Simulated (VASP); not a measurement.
# BaTiO3 (P4mm) in VASP: notebook, part 2 of 2

VASP 6.6.1. Earlier steps stand in the parts before.

**4. Single point, PBE**

File INCAR:

```
SYSTEM = BaTiO3
PREC = Accurate ; ENCUT = 1340
EDIFF = 1E-6 ; ISMEAR = 0
SIGMA = 0.013000000000000001 ; LREAL = .FALSE.
LASPH = .TRUE. ; NELM = 120
ALGO = Normal ; ISIF = 2
LWAVE = .FALSE. ; LCHARG = .FALSE.
GGA = PE ; NBANDS = 28
GGA_COMPAT = .FALSE.
```

File KPOINTS:

```
regular mesh
0
G
  7 7 7
  0 0 0
```

File POSCAR:

```
BaTiO3
1.0
    3.9998000000      0.0000000000      0.0000000000
    0.0000000000      3.9998000000      0.0000000000
    0.0000000000      0.0000000000      4.0180000000
Ba Ti O
1 1 3
Direct
    0.0000000000      0.0000000000      0.0000000000
    0.5000000000      0.5000000000      0.4900000000
    0.0000000000      0.5000000000      0.5170000000
    0.5000000000      0.0000000000      0.5170000000
    0.5000000000      0.5000000000      0.0190000000
```

Started as:

```bash
> cat potpaw_PBE.64/Ba_sv/POTCAR potpaw_PBE.64/Ti_sv/POTCAR potpaw_PBE.64/O_h/POTCAR > POTCAR
> mpirun -np 1 vasp_std > vasp.out
```

Wall time 3 min (1 thread of Intel Xeon Platinum 8488C (Sapphire Rapids), shared host); peak memory 0.54 GiB.

The run converged. Its results:

```yaml
Free_energy: -40.0105 eV
Pressure: 4.0 GPa
Largest_force: 0.291 eV/Å
Band_gap_on_the_k_mesh: 1.87 eV (least direct gap 2.06 eV)
```

Forces on the atoms (eV/Å):
```
Ba   0.000  0.000  0.078
Ti   0.000  0.000 -0.134
O    0.000  0.000 -0.117
O    0.000  0.000 -0.117
O    0.000  0.000  0.291
```

Stress tensor (GPa, compression positive):
```
3.74 0.00 0.00
0.00 3.74 0.00
0.00 0.00 4.62
```

Levels at points of the mesh, in eV from the valence-band top:
| k point | band 16 | band 17 | band 18 | band 19 | band 20 | band 21 | band 22 | band 23 | band 24 | band 25 |
| --- | --- | --- | --- | --- | --- | --- | --- | --- | --- | --- |
| (0.00, 0.00, 0.00) | -1.13 | -1.04 | -0.21 | -0.19 | -0.19 | 1.87 | 2.09 | 2.09 | 4.06 | 4.16 |

Caveat: the cell stands under pressure; spin-orbit coupling is left out, which moves the levels of the heavy elements. A k mesh can miss the band edges.

**5. Single point, PBE**

This run uses another cell than the first one, of 12.75 Å³/atom.

File INCAR:

```
SYSTEM = BaTiO3
  ALGO = Normal
  EDIFF = 1E-6
  ENCUT = 1340
  GGA = PE
  GGA_COMPAT = .FALSE.
  ISIF = 2
  ISMEAR = -1
  LASPH = .TRUE.
  LCHARG = .FALSE.
  LREAL = .FALSE.
  LWAVE = .FALSE.
  NBANDS = 28
  NELM = 120
  PREC = Accurate
  SIGMA = 0.05
```

File KPOINTS:

```
k-points
0
G
  7 7 7
  0 0 0
```

File POSCAR:

```
BaTiO3
1.0
    3.9662786895      0.0000000000      0.0000000000
    0.0000000000      3.9662786895      0.0000000000
    0.0000000000      0.0000000000      4.0533930492
Ba Ti O
1 1 3
Direct
    0.0000000000      0.0000000000     -0.0015078603
    0.5000000000      0.5000000000      0.4827114352
    0.0000000000      0.5000000000      0.5170832196
    0.5000000000      0.0000000000      0.5170832196
    0.5000000000      0.5000000000      0.0276299859
```

Started as:

```bash
> cat potpaw_PBE.64/Ba_sv/POTCAR potpaw_PBE.64/Ti_sv/POTCAR potpaw_PBE.64/O_h/POTCAR > POTCAR
> mpirun -np 1 vasp_std > vasp.out
```

Wall time 2.3 min (1 thread of AMD EPYC 9R45 (Zen 5), shared host); peak memory 0.5 GiB.

Results (log left out):

| Property | Result |
| --- | --- |
| Free energy | -40.0013 eV |
| Pressure | 6.7 GPa |
| Largest force | 0.035 eV/Å |
| Band gap on the k mesh | 1.93 eV (least direct gap 2.22 eV) |

Forces on the atoms (eV/Å):
```
Ba   0.000  0.000  0.035
Ti   0.000  0.000  0.026
O    0.000  0.000 -0.015
O    0.000  0.000 -0.015
O    0.000  0.000 -0.031
```

Stress tensor (GPa, compression positive):
```
6.71 0.00 0.00
0.00 6.71 0.00
0.00 0.00 6.62
```

Levels at points of the mesh, in eV from the valence-band top:
```
           k point  band 17  band 18  band 19  band 20  band 21  band 22  band 23  band 24
(0.00, 0.00, 0.00)    -1.13    -0.40    -0.29    -0.29     1.93     2.30     2.30     4.24
```

Caveat: the cell stands under pressure; spin-orbit coupling is left out, which moves the levels of the heavy elements.

**6. Single point, PBE**

File INCAR:

```
SYSTEM = BaTiO3
PREC = Accurate ; ENCUT = 1340
EDIFF = 1E-6 ; ISMEAR = -1
SIGMA = 0.05 ; LREAL = .FALSE.
LASPH = .TRUE. ; NELM = 120
ALGO = Normal ; ISIF = 2
LWAVE = .FALSE. ; LCHARG = .TRUE.
GGA = PE ; LELF = .TRUE.
LVHAR = .TRUE. ; NBANDS = 28
GGA_COMPAT = .FALSE.
```

File KPOINTS:

```
Automatic mesh
0
G
  4 4 4
  0 0 0
```

File POSCAR:

```
BaTiO3
1.0
    3.9998000000      0.0000000000      0.0000000000
    0.0000000000      3.9998000000      0.0000000000
    0.0000000000      0.0000000000      4.0180000000
Ba Ti O
1 1 3
Direct
    0.0000000000      0.0000000000      0.0000000000
    0.5000000000      0.5000000000      0.4900000000
    0.0000000000      0.5000000000      0.5170000000
    0.5000000000      0.0000000000      0.5170000000
    0.5000000000      0.5000000000      0.0190000000
```

Potentials or basis: VASP PAW PBE potentials, release 64 (Ba_sv, Ti_sv, O_h).

Started as:

```bash
> cat potpaw_PBE.64/Ba_sv/POTCAR potpaw_PBE.64/Ti_sv/POTCAR potpaw_PBE.64/O_h/POTCAR > POTCAR
> mpirun -np 1 vasp_std > vasp.out
```

OUTCAR:

```text
SYSTEM = BaTiO3
   PREC = Accurate
   ENCUT = 1340
   EDIFF = 1E-6
   ISMEAR = -1
   LREAL = .FALSE.
   LASPH = .TRUE.
   NELM = 120
   ISIF = 2
   GGA = PE

 ion  position               nearest neighbor table
   1  0.000  0.000  0.000-   3 2.79   4 2.79   3 2.79   4 2.79   5 2.83   5 2.83   5 2.83   5 2.83
                             4 2.88   3 2.88   4 2.88   3 2.88   2 3.45   2 3.45   2 3.45   2 3.45
   2  0.500  0.500  0.490-   5 1.89   4 2.00   3 2.00   4 2.00   3 2.00   5 2.13   1 3.45   1 3.45
                             1 3.45   1 3.45   1 3.49   1 3.49   1 3.49   1 3.49
   3  0.000  0.500  0.517-   2 2.00   2 2.00   1 2.79   1 2.79   1 2.88   1 2.88
   4  0.500  0.000  0.517-   2 2.00   2 2.00   1 2.79   1 2.79   1 2.88   1 2.88
   5  0.500  0.500  0.019-   2 1.89   2 2.13   1 2.83   1 2.83   1 2.83   1 2.83

  LATTYP: Found a simple tetragonal cell.
 ALAT       =     3.9998000000
 C/A-ratio  =     1.0045502275

  Lattice vectors:

 A1 = (   3.9998000000,   0.0000000000,   0.0000000000)
 A2 = (   0.0000000000,   3.9998000000,   0.0000000000)
 A3 = (   0.0000000000,   0.0000000000,   4.0180000000)

Analysis of symmetry for initial positions (statically):
=====================================================================
 Subroutine PRICEL returns:
 Original cell was already a primitive cell.

 Routine SETGRP: Setting up the symmetry group for a
 simple tetragonal supercell.

 Subroutine GETGRP returns: Found  8 space group operations
 (whereof  8 operations were pure point group operations)
 out of a pool of 16 trial point group operations.

The static configuration has the point symmetry C_4v.

Analysis of symmetry for dynamics (positions and initial velocities):
=====================================================================
 Subroutine PRICEL returns:
 Original cell was already a primitive cell.

 Routine SETGRP: Setting up the symmetry group for a
 simple tetragonal supercell.

[... 121 lines left out ...]
   IMIX   =      4    mixing-type and parameters
     AMIX     =   0.40;   BMIX     =  1.00
     AMIX_MAG =   1.60;   BMIX_MAG =  1.00
  volume/ion in A,a.u.               =      12.86        86.76
  Fermi-wavevector in a.u.,A,eV,Ry     =   1.397653  2.641181 26.578078  1.953434
  Thomas-Fermi vector in A             =   2.520888
   LORBIT       =      0    0 simple, 1 ext, 2 COOP (PROOUT), +10 PAW based schemes
   GGA     = PE    functional components
   LHFCALC =     F    Hartree Fock is set to
   AEXX    =    0.0000 exact exchange contribution
   IVDW    =     0    specifies the selected vdW correction
   LEPSILON=     F    determine dielectric tensor
   LRPA    =     F    only Hartree local field effects (RPA)
 non-spin polarized calculation
  energy-cutoff  :     1340.00
  volume of cell :       64.28
 maximum number of plane-waves:      7200
 NGX is ok and might be reduce to    48

 number of electron      40.0000000 magnetization

 Free energy of the ion-electron system (eV)
  ---------------------------------------------------
  ext. energy  EPLUGINS =         0.00000000
  ---------------------------------------------------
  free energy    TOTEN  =       -40.00030417 eV

  energy without entropy =      -40.00030417  energy(sigma->0) =      -40.00030417

 E-fermi :   5.1024     XC(G=0): -11.2458

 val. band max:        4.2039639667   @ k =   0.5000   0.5000   0.5000
 cond. band min:       5.9704925576   @ k =   0.0000   0.0000   0.0000
 fundamental gap:      1.7665285908
 Fermi energy:         5.1024457339

 k-point     1 :       0.0000    0.0000    0.0000
  band No.  band energies     occupation
      1     -52.4073      2.00000
      2     -28.6458      2.00000
      3     -28.6180      2.00000
      4     -28.6180      2.00000
      5     -20.6525      2.00000
      6     -12.7141      2.00000
[... 547 lines left out ...]
     27      11.8176      0.00000
     28      12.0023      0.00000

------------------------ aborting loop because EDIFF is reached ----------------------------------------

  FORCE on cell =-STRESS in cart. coord.  units (eV):
  Direction    XX          YY          ZZ          XY          YZ          ZX
  --------------------------------------------------------------------------------------
  -------------------------------------------------------------------------------------
  Total        1.4951136      1.4951136      1.8793443      0.0000000      0.0000000      0.0000000
  in kB       37.2647564     37.2647564     46.8414617      0.0000000      0.0000000      0.0000000
  external PRESSURE =      40.4569915 kB  Pullay stress =       0.0000000 kB

 VOLUME and BASIS-vectors are now :
 -----------------------------------------------------------------------------
  energy-cutoff  :     1340.00
  volume of cell :       64.28
      direct lattice vectors                 reciprocal lattice vectors
     3.999800000  0.000000000  0.000000000     0.250012501  0.000000000  0.000000000
     0.000000000  3.999800000  0.000000000     0.000000000  0.250012501  0.000000000
     0.000000000  0.000000000  4.018000000     0.000000000  0.000000000  0.248880040

 POSITION                                       TOTAL-FORCE (eV/Angst)
 -----------------------------------------------------------------------------------
      0.00000      0.00000      0.00000         0.000000     -0.000000      0.074088
      1.99990      1.99990      1.96882        -0.000000      0.000000     -0.218875
      0.00000      1.99990      2.07731        -0.000000     -0.000000     -0.088735
      1.99990      0.00000      2.07731        -0.000000     -0.000000     -0.088735
      1.99990      1.99990      0.07634        -0.000000     -0.000000      0.322258
 -----------------------------------------------------------------------------------
    total drift:                                0.000000      0.000000     -0.000493

  FREE ENERGIE OF THE ION-ELECTRON SYSTEM (eV)
  ---------------------------------------------------
  free  energy   TOTEN  =       -40.0003041736 eV

  energy  without entropy=      -40.0003041709  energy(sigma->0) =      -40.00030417
```

OSZICAR:

```text
N       E                     dE             d eps       ncg     rms          rms(c)
DAV:   1     0.671166719377E+03    0.67117E+03   -0.35964E+04  1008   0.312E+03
DAV:   2     0.751334742286E+02   -0.59603E+03   -0.56964E+03  1040   0.648E+02
DAV:   3    -0.429997055240E+02   -0.11813E+03   -0.11145E+03  1520   0.211E+02
DAV:   4    -0.505322915941E+02   -0.75326E+01   -0.74966E+01  1300   0.534E+01
DAV:   5    -0.508665981943E+02   -0.33431E+00   -0.33396E+00  1588   0.105E+01    0.234E+01
DAV:   6    -0.401334703716E+02    0.10733E+02   -0.57365E+01  1504   0.662E+01    0.101E+01
DAV:   7    -0.401485368359E+02   -0.15066E-01   -0.10272E+01  1384   0.226E+01    0.675E+00
DAV:   8    -0.399913792340E+02    0.15716E+00   -0.76256E-01  1260   0.747E+00    0.348E+00
DAV:   9    -0.400272360811E+02   -0.35857E-01   -0.34367E-01  1476   0.526E+00    0.158E+00
DAV:  10    -0.400049566047E+02    0.22279E-01   -0.15819E-01  1196   0.414E+00    0.637E-01
DAV:  11    -0.400004347303E+02    0.45219E-02   -0.20884E-02  1400   0.939E-01    0.203E-01
DAV:  12    -0.400004188170E+02    0.15913E-04   -0.32060E-03  1232   0.553E-01    0.108E-01
DAV:  13    -0.400003038159E+02    0.11500E-03   -0.55314E-04  1212   0.262E-01    0.282E-02
DAV:  14    -0.400003022283E+02    0.15876E-05   -0.42571E-05  1548   0.530E-02    0.663E-03
DAV:  15    -0.400003048635E+02   -0.26352E-05   -0.90437E-06  1288   0.282E-02    0.731E-03
DAV:  16    -0.400003041736E+02    0.68987E-06   -0.33279E-06  1076   0.189E-02
   1 F= -.40000304E+02 E0= -.40000304E+02  d E =-.265535E-08
```

stdout:

```text
POSCAR found type information on POSCAR BaTiO
 POSCAR found :  3 types and       5 ions
 scaLAPACK will be used
 LDA part: xc-table for (Slater+PW92), standard interpolation
 POSCAR, INCAR and KPOINTS ok, starting setup
 FFT: planning ... GRIDC
 FFT: planning ... GRID_SOFT
 FFT: planning ... GRID
 WAVECAR not read
 entering main loop
```

Wall time 3.9 min (1 thread of Intel Xeon Platinum 8259CL at 2.50GHz (Skylake/Cascade Lake), shared host); peak memory 0.4 GiB.

What came out:

- Free energy: -40.0003 eV
- Pressure: 4.0 GPa
- Largest force: 0.322 eV/Å
- Band gap on the k mesh: 1.77 eV (least direct gap 2.06 eV)

Forces in eV/Å, atoms in the order of the input:
```
Ba   0.000  0.000  0.074
Ti   0.000  0.000 -0.219
O    0.000  0.000 -0.089
O    0.000  0.000 -0.089
O    0.000  0.000  0.322
```

Levels at points of the mesh, in eV from the valence-band top:
```tsv
k point	band 17	band 18	band 19	band 20	band 21	band 22	band 23	band 24
(0.00, 0.00, 0.00)	-1.14	-0.30	-0.29	-0.29	1.77	1.98	1.98	3.96
(0.50, 0.00, 0.00)	-1.83	-1.73	-0.94	-0.84	2.12	3.48	3.52	4.02
(0.50, 0.50, 0.00)	-1.76	-0.97	-0.97	-0.09	3.53	3.53	3.92	4.68
(0.00, 0.00, 0.50)	-1.94	-1.94	-0.70	-0.70	1.92	3.54	3.54	3.96
(0.50, 0.00, 0.50)	-1.72	-0.90	-0.89	-0.17	3.50	3.55	3.90	4.80
(0.50, 0.50, 0.50)	-2.42	-0.08	-0.08	0.00	4.15	4.15	4.15	6.54
```

Caveat: the cell stands under pressure; spin-orbit coupling is left out, which moves the levels of the heavy elements.

**7. Overview**

```tsv
level	potentials or basis	cell	k mesh	smearing	gap on the mesh (eV)	pressure (GPa)	largest force (eV/Å)
LDA	VASP PAW LDA potentials, release 64 (Ba_sv, Ti_sv, O_h)	a = 4.000, b = 4.000, c = 4.018 Å, 5 atoms, atomic positions A	6 × 6 × 6	gaussian 0.1 eV	1.69	-6.7	0.38
PBE	VASP PAW PBE potentials, release 64 (Ba_sv, Ti_sv, O_h)	a = 4.000, b = 4.000, c = 4.018 Å, 5 atoms, atomic positions A	7 × 7 × 7	gaussian 0.015 eV	1.87	4.0	0.29
PBE	VASP PAW PBE potentials, release 64 (Ba_sv, Ti_sv, O_h)	a = 4.000, b = 4.000, c = 4.018 Å, 5 atoms, atomic positions A	7 × 7 × 7	gaussian 0.013 eV	1.87	4.0	0.29
PBE	VASP PAW PBE potentials, release 64 (Ba_sv, Ti_sv, O_h)	a = 3.966, b = 3.966, c = 4.053 Å, 5 atoms, atomic positions B	7 × 7 × 7	fermi-dirac 0.05 eV	1.93	6.7	0.03
PBE	VASP PAW PBE potentials, release 64 (Ba_sv, Ti_sv, O_h)	a = 4.000, b = 4.000, c = 4.018 Å, 5 atoms, atomic positions A	4 × 4 × 4	fermi-dirac 0.05 eV	1.77	4.0	0.32
```

Alike in all rows: task single point; no spin polarisation; cutoff (eV) 1340.

Caveats: spin-orbit coupling is left out, which moves the levels of the heavy elements; the cell stands under pressure (at least some runs); the cell stands under tension (at least some runs).

Absolute energies hang on the potentials; compare differences alone.
